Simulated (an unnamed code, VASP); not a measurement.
# One calculation of TiPt19, two programs

```
Pt Ti
1.0
     5.61433    0.00000    0.00000
    -2.80717    4.86215    0.00000
     0.00000    0.00000   21.16821
Pt Ti
19 1
Direct
  0.99831 0.99916 0.28320
  0.00000 0.50000 0.28427
  0.50084 0.99916 0.28320
  0.50084 0.50169 0.28320
  0.33333 0.16667 0.39199
  0.33352 0.66676 0.39348
  0.83324 0.16648 0.39348
  0.83324 0.66676 0.39348
  0.67273 0.33637 0.50196
  0.66667 0.83333 0.49944
  0.16363 0.33637 0.50196
  0.16363 0.82727 0.50196
  0.99980 0.99990 0.60609
  0.50010 0.50020 0.60609
  0.50010 0.99990 0.60609
  0.32710 0.66355 0.71407
  0.33333 0.16667 0.71563
  0.83645 0.66355 0.71407
  0.83645 0.17290 0.71407
  0.00000 0.50000 0.61222
```

Alike in both runs: functional PBE; k mesh 6 × 6 × 1; occupations methfessel-paxton of order 1, width 0.1 eV; no spin polarisation.

The unnamed code relaxed the structure, and its values are those at the end. VASP's run is a single point on that final structure, the one shown.

```csv
,VASP,unnamed code
version,VASP 6.6.1,unnamed code
potentials or method,"VASP PAW PBE potentials, release 64 (Pt, Ti_sv)","scalar-relativistic, plane waves, PAW"
plane-wave cutoff (eV),400,420
valence electrons in the cell,202,354
```

```tsv
	VASP	unnamed code	unnamed code less VASP
gap on the k mesh at the Fermi level (eV)	none	none	-
rms of the force components (eV/Å)	0.014	0.013	-0.0011
```

A gap of «none» marks a metal or a gap that the smearing closes. With one functional, cell and mesh, what is left measures potentials, basis and numerics. VASP's potentials hold 202 valence electrons a cell and the unnamed code's 354, so a difference there can come from the potentials and not from the codes. The unnamed code's warnings: structure snapped to symmetry, vacuum density over bound.

Neither program's run includes spin-orbit coupling.

Time and hardware:

- unnamed code: 55 s of wall time on 4 threads of an Intel Xeon 6975P-C (Granite Rapids), started by `dft run input.yaml --threads 4 --pin off --max-ram 10240MiB --backend cpu --events-out ev --progress --plain --runs-dir out`.

Each time is that of a single run on a host shared with other jobs, which can slow it. The unnamed code's time covers its whole relaxation, of 4 steps. The unnamed code was a development build.
